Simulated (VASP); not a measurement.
# Li (R-3m) in VASP: electric field gradients with PBEsol

Aim: the electric field gradients of Li with PBEsol.

All numbers are computed with VASP 6.6.1; they aren't measurements. Logs are shortened: lines on timing, memory, paths and dates and some standing lists are left out, and cuts for length are marked.

## 1. The cell of the first run

It takes space group R-3m (No. 166, trigonal). The conventional cell has a = 4.974 Å, b = 4.974 Å, c = 3.001 Å, α = 90.00°, β = 90.00°, γ = 120.00°. Li (site symmetry -3m) has 14 Li at 3.00 to 3.50 Å within 4.0 Å.

## 2. Electric field gradients, PBEsol (equal xy, yz and zx shear strains of -1 %)

Contents of INCAR:

```
SYSTEM = Li
PREC     = Accurate       ! precision mode
ENCUT    = 650            ! plane-wave cutoff, eV
EDIFF    = 1E-8           ! SCF threshold, eV
ISMEAR   = -1             ! smearing method
SIGMA    = 0.08           ! smearing width, eV
LREAL    = .False.        ! projectors in reciprocal space
LASPH    = .True.         ! aspherical terms in the spheres
NELM     = 120            ! most SCF steps
ALGO     = Normal         ! electronic algorithm
ISIF     = 2              ! what is computed and relaxed
LWAVE    = .False.        ! write WAVECAR
LCHARG   = .False.        ! write CHGCAR
GGA      = PS             ! functional
LEFG     = .True.       
NBANDS   = 8              ! bands
GGA_COMPAT= .False.
```

Contents of KPOINTS:

```
regular mesh
0
Gamma
  15 15 15
  0 0 0
```

Contents of POSCAR:

```
Li
1.0
   -1.7675000000      1.7500000000      1.7500000000
    1.7500000000     -1.7675000000      1.7500000000
    1.7500000000      1.7500000000     -1.7675000000
Li
1
Direct
    0.0000000000      0.0000000000      0.0000000000
```

Potentials or basis: VASP PAW PBE potentials, release 64 (Li_sv).

Run with:

```console
cat potpaw_PBE.64/Li_sv/POTCAR > POTCAR
mpirun -np 1 vasp_std > vasp.out
```

OUTCAR:

```text
SYSTEM = Li
   PREC = Accurate
   ENCUT = 650
   EDIFF = 1E-8
   ISMEAR = -1
   LREAL = .False.
   LASPH = .True.
   NELM = 120
   ISIF = 2
   GGA = PS

 ion  position               nearest neighbor table
   1  0.000  0.000  0.000-

  LATTYP: Found a trigonal (rhomboedric) cell.
 ALAT       =     3.0412261096
 COS(alpha) =    -0.3377371610

  Lattice vectors:

 A1 = (  -1.7675000000,   1.7500000000,   1.7500000000)
 A2 = (   1.7500000000,  -1.7675000000,   1.7500000000)
 A3 = (   1.7500000000,   1.7500000000,  -1.7675000000)

Analysis of symmetry for initial positions (statically):
=====================================================================
 Subroutine PRICEL returns:
 Original cell was already a primitive cell.

 Routine SETGRP: Setting up the symmetry group for a
 trigonal (rhombohedral) supercell.

 Subroutine GETGRP returns: Found 12 space group operations
 (whereof 12 operations were pure point group operations)
 out of a pool of 12 trial point group operations.

The static configuration has the point symmetry D_3d.

Analysis of symmetry for dynamics (positions and initial velocities):
=====================================================================
 Subroutine PRICEL returns:
 Original cell was already a primitive cell.

 Routine SETGRP: Setting up the symmetry group for a
 trigonal (rhombohedral) supercell.

 Subroutine GETGRP returns: Found 12 space group operations
 (whereof 12 operations were pure point group operations)
 out of a pool of 12 trial point group operations.

The dynamic configuration has the point symmetry D_3d.

 Subroutine INISYM returns: Found 12 space group operations
 (whereof 12 operations are pure point group operations),
 and found     1 'primitive' translations

----------------------------------------------------------------------------------------

                                     Primitive cell

  volume of cell :      21.4359

  direct lattice vectors                    reciprocal lattice vectors
[... 119 lines left out ...]
 maximum number of plane-waves:       823
 NGX is ok and might be reduce to    28

 number of electron       3.0000000 magnetization

 Free energy of the ion-electron system (eV)
  ---------------------------------------------------
  ext. energy  EPLUGINS =         0.00000000
  ---------------------------------------------------
  free energy    TOTEN  =        -1.96818265 eV

  energy without entropy =       -1.95713427  energy(sigma->0) =       -1.96265846

 E-fermi :   0.5029     XC(G=0):  -6.8831

 val. band max:        0.5006489271   @ k =  -0.4667   0.4000   0.1333
 cond. band min:       0.5048330774   @ k =   0.4667   0.2000   0.1333
 fundamental gap:      0.0041841503
 Fermi energy:         0.5028819474

 k-point     1 :       0.0000    0.0000    0.0000
  band No.  band energies     occupation
      1     -45.5298      2.00000
      2      -3.0102      2.00000
      3      14.4497      0.00000
      4      14.4497      0.00000
      5      14.7078      0.00000
      6      19.0934      0.00000
      7      19.1132      0.00000
      8      19.1132      0.00000
[... 243 lines left out ...]
 k-point    24 :       0.2000    0.1333    0.0000
  band No.  band energies     occupation
      1     -45.5192      2.00000
      2      -1.4184      2.00000
      3       8.4771      0.00000
      4      10.0219      0.00000
      5      11.9624      0.00000
      6      16.4465      0.00000
      7      16.8575      0.00000
      8      19.6850      0.00000

 [... further k-points ...]

------------------------ aborting loop because EDIFF is reached ----------------------------------------

  FORCE on cell =-STRESS in cart. coord.  units (eV):
  Direction    XX          YY          ZZ          XY          YZ          ZX
  --------------------------------------------------------------------------------------
  -------------------------------------------------------------------------------------
  Total       -0.1174512     -0.1174512     -0.1174512      0.0142803      0.0142803      0.0142803
  in kB       -8.7786238     -8.7786238     -8.7786238      1.0673526      1.0673526      1.0673526
  external PRESSURE =      -8.7786238 kB  Pullay stress =       0.0000000 kB

 VOLUME and BASIS-vectors are now :
 -----------------------------------------------------------------------------
  energy-cutoff  :      650.00
  volume of cell :       21.44
      direct lattice vectors                 reciprocal lattice vectors
    -1.767500000  1.750000000  1.750000000     0.002871645  0.287164466  0.287164466
     1.750000000 -1.767500000  1.750000000     0.287164466  0.002871645  0.287164466
     1.750000000  1.750000000 -1.767500000     0.287164466  0.287164466  0.002871645

 POSITION                                       TOTAL-FORCE (eV/Angst)
 -----------------------------------------------------------------------------------
      0.00000      0.00000      0.00000         0.000000     -0.000000     -0.000000
 -----------------------------------------------------------------------------------
    total drift:                               -0.000000     -0.000000     -0.000000

  FREE ENERGIE OF THE ION-ELECTRON SYSTEM (eV)
  ---------------------------------------------------
  free  energy   TOTEN  =        -1.9681826514 eV

  energy  without entropy=       -1.9571342692  energy(sigma->0) =       -1.96265846

 Electric field gradients (V/A^2)
---------------------------------------------------------------------
 ion       V_xx      V_yy      V_zz      V_xy      V_xz      V_yz
---------------------------------------------------------------------
   1      -0.000     0.000     0.000     0.036     0.036     0.036
---------------------------------------------------------------------

 Electric field gradients after diagonalization (V/A^2)
 (convention: |V_zz| > |V_xx| > |V_yy|)
----------------------------------------------------------------------
 ion       V_xx      V_yy      V_zz     asymmetry (V_yy - V_xx)/ V_zz
----------------------------------------------------------------------
   1      -0.036    -0.036     0.072       0.000
----------------------------------------------------------------------

           NMR quadrupolar parameters

 Cq : quadrupolar parameter    Cq=e*Q*V_zz/h
 eta: asymmetry parameters     (V_yy - V_xx)/ V_zz
 Q  : nuclear electric quadrupole moment in mb (millibarn)
----------------------------------------------------------------------
 ion       Cq(MHz)       eta       Q (mb)
----------------------------------------------------------------------
   1       0.000       0.000       1.000
----------------------------------------------------------------------
```

OSZICAR:

```text
N       E                     dE             d eps       ncg     rms          rms(c)
DAV:   1     0.616578635891E-01    0.61658E-01   -0.78289E+02  5520   0.294E+02
DAV:   2    -0.193832174930E+01   -0.20000E+01   -0.19311E+01  8048   0.370E+01
DAV:   3    -0.197033433992E+01   -0.32013E-01   -0.31995E-01  6312   0.388E+00
DAV:   4    -0.197083927722E+01   -0.50494E-03   -0.50492E-03  8208   0.415E-01
DAV:   5    -0.197084302201E+01   -0.37448E-05   -0.37448E-05  6536   0.218E-02    0.403E-01
DAV:   6    -0.196909775282E+01    0.17453E-02   -0.58869E-04  8112   0.111E-01    0.226E-01
DAV:   7    -0.196817488225E+01    0.92287E-03   -0.13425E-03  7912   0.171E-01    0.271E-02
DAV:   8    -0.196818271895E+01   -0.78367E-05   -0.10456E-04  6184   0.510E-02    0.128E-03
DAV:   9    -0.196818280157E+01   -0.82615E-07   -0.15564E-06  8528   0.913E-03    0.473E-04
DAV:  10    -0.196818265515E+01    0.14642E-06   -0.94284E-08  6112   0.157E-03    0.198E-04
DAV:  11    -0.196818263895E+01    0.16199E-07   -0.50823E-09  4536   0.674E-04    0.648E-05
DAV:  12    -0.196818265196E+01   -0.13004E-07   -0.49574E-10  3184   0.204E-04    0.105E-05
DAV:  13    -0.196818265144E+01    0.51352E-09   -0.18407E-10  3040   0.114E-04
   1 F= -.19681827E+01 E0= -.19626585E+01  d E =-.110484E-01
```

It took 91 s on 1 thread of Intel Xeon 8481C, shared host; peak memory 0.19 GiB.

What came out:

```yaml
Free_energy: -1.9682 eV
Pressure: -0.9 GPa
Band_gap_on_the_k_mesh: zero (an odd number of electrons rules out a gap without spin polarisation)
Largest_electric_field_gradient_by_atom: Li +0.07 V/Å²
```

Stress tensor (GPa, compression positive):
```
-0.88  0.11  0.11
 0.11 -0.88  0.11
 0.11  0.11 -0.88
```

Caveat: the cell differs from its parent crystal (equal xy, yz and zx shear strains of -1 %); without QUAD_EFG the Cq values of the log hold for a quadrupole moment of 1 mb, not for the nuclei; the PAW data sets were made with another functional, which shifts forces and pressure a little.
